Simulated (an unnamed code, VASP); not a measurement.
## One calculation of Be3TeSe2, two programs

Contents of INCAR:

```
PREC = Accurate
ENCUT = 600
EDIFF = 1E-7
ISMEAR = 0
SIGMA = 0.02
LREAL = F
LASPH = T
NELM = 60
ALGO = Normal
ISIF = 3
LWAVE = F
LCHARG = F
GGA = PE
IBRION = 2
NSW = 100
EDIFFG = -0.01
```

KPOINTS

```
Automatic mesh
0
Gamma
  8 8 2
```

The input POSCAR:

```
Be3TeSe2
1.0
    3.8220500712      0.0000000000      0.0000000000
    0.0000000000      3.8220500712      0.0000000000
    0.0000000000      0.0000000000     15.6866262072
Be Te Se
6 2 4
Direct
    0.5000000000      0.5000000000      0.1852463662
    0.0000000000      0.0000000000      0.3438476918
    0.5000000000      0.5000000000      0.5000000000
    0.0000000000      0.0000000000      0.6561523082
    0.5000000000      0.5000000000      0.8147536338
    0.0000000000      0.0000000000      0.0000000000
    0.0000000000      0.5000000000      0.0923066129
    0.5000000000      0.0000000000      0.9076933871
    0.5000000000      0.0000000000      0.2648217453
    0.0000000000      0.5000000000      0.4222000452
    0.5000000000      0.0000000000      0.5777999548
    0.0000000000      0.5000000000      0.7351782547
```

Input for the unnamed code:

```yaml
crystal:
  lattice:
    - [3.8220500712, 0.0, 0.0]
    - [0.0, 3.8220500712, 0.0]
    - [0.0, 0.0, 15.6866262072]
  atoms:
    - { symbol: Be, position: [0.5, 0.5, 0.1852463662] }
    - { symbol: Be, position: [0.0, 0.0, 0.3438476918] }
    - { symbol: Be, position: [0.5, 0.5, 0.5] }
    - { symbol: Be, position: [0.0, 0.0, 0.6561523082] }
    - { symbol: Be, position: [0.5, 0.5, 0.8147536338] }
    - { symbol: Be, position: [0.0, 0.0, 0.0] }
    - { symbol: Te, position: [0.0, 0.5, 0.0923066129] }
    - { symbol: Te, position: [0.5, 0.0, 0.9076933871] }
    - { symbol: Se, position: [0.5, 0.0, 0.2648217453] }
    - { symbol: Se, position: [0.0, 0.5, 0.4222000452] }
    - { symbol: Se, position: [0.5, 0.0, 0.5777999548] }
    - { symbol: Se, position: [0.0, 0.5, 0.7351782547] }
basis:
  ecutwfc: 420
kpoints:
  mp_grid: { grid: [8, 8, 2] }
hamiltonian:
  xc: pbe
scf:
  occupations: { method: gaussian, width: 0.02 }
output:
  forces: true
  stress: true
  eigenvalues: true
relax:
  adjacent_minimum: "off"
  f_tol: 0.01
  max_steps: 80
  cell: { stress_tol: 0.05 }
```

Alike in both runs: task relaxation of cell and atoms; functional PBE; k mesh 8 × 8 × 2; occupations gaussian, width 0.02 eV; no spin polarisation.

|  | VASP | unnamed code |
| --- | --- | --- |
| version | VASP 6.6.1 | unnamed code |
| potentials or method | VASP PAW PBE potentials, release 64 (Be, Te, Se) | scalar-relativistic, plane waves, PAW |
| plane-wave cutoff (eV) | 600 | 420 |
| valence electrons in the cell | 48 | 108 |

```tsv
	VASP	unnamed code	unnamed code less VASP
gap on the k mesh at the Fermi level, each at its own relaxed structure (eV)	1.96	1.97	+0.010
relaxed volume (Å³/atom)	19.12	19.08	-0.044
relaxed length of the cell vector where the two differ most in proportion (Å)	3.788	3.785	-0.0031
```

VASP's potentials hold 48 valence electrons a cell and the unnamed code's 108, so a difference there can come from the potentials and not from the codes.

Spin-orbit coupling is off throughout.

Cost of the runs:

|  | unnamed code | VASP |
| --- | --- | --- |
| wall time | 94 s | not given |
| run on | 1 thread | 1 core |
| processor | Intel Xeon Platinum 8559C (Emerald Rapids) | AMD EPYC 9R45 (Zen 5) |
| launch command | `dft run input.yaml --threads 1 --pin off --max-ram 2560MiB --backend cpu --events-out ev --progress --plain --runs-dir out` | `mpirun -np 1 vasp_std > vasp.out` |

Each time is that of a single run on a shared host, so it is rough. The unnamed code's time covers its whole relaxation, of 5 steps. The unnamed code was a development build.
